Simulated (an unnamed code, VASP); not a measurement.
# One calculation of InAg2, two programs

```
In Ag
1.0
     3.25132    0.00000    0.00000
    -1.62566    2.81572    0.00000
     0.00000    0.00000    6.70424
In Ag
1 2
Direct
  0.00000 0.00000 0.00000
  0.33333 0.66667 0.33892
  0.66667 0.33333 0.66108
```

Alike in both runs: functional PBE; k mesh 6 × 6 × 4; occupations gaussian, width 0.1 eV; no spin polarisation.

The unnamed code relaxed the structure, and its values are those at the end. VASP's run is a single point on that final structure, the one shown.

|  | VASP | unnamed code |
| --- | --- | --- |
| version | VASP 6.6.1 | unnamed code |
| potentials or method | VASP PAW PBE potentials, release 64 (In_d, Ag) | scalar-relativistic, plane waves, PAW |
| plane-wave cutoff (eV) | 520 | 420 |
| valence electrons in the cell | 35 | 51 |

|  | VASP | unnamed code | unnamed code less VASP |
| --- | --- | --- | --- |
| gap on the k mesh at the Fermi level (eV) | none | none | - |
| pressure (GPa) | 0.2 | 0.2 | +0.01 |
| rms of the force components (eV/Å) | 0.000 | 0.004 | +0.0037 |

A gap of «none» marks a metal or a gap that the smearing closes. The functional is the same, so the differences come from potentials, cutoffs and numerics. VASP's potentials hold 35 valence electrons a cell and the unnamed code's 51, so a difference there can come from the potentials and not from the codes.

The k mesh is coarse, so the values compare programs but aren't converged.

Run times:

|  | unnamed code | VASP |
| --- | --- | --- |
| wall time | 17 s | not given |
| run on | 1 thread | 1 core |
| processor | Intel Xeon at 2.5 GHz (Skylake/Cascade Lake) | Intel Xeon Platinum 8488C (Sapphire Rapids) |
| launch command | `dft run input.yaml --threads 1 --pin off --max-ram 2560MiB --backend cpu --events-out ev --progress --plain --runs-dir out` | `mpirun -np 1 vasp_std > vasp.out` |

Each run was timed once on a shared host, so it is rough. The unnamed code's time covers its whole relaxation, of 3 steps. The unnamed code was a development build. These times show the scale of the cost.
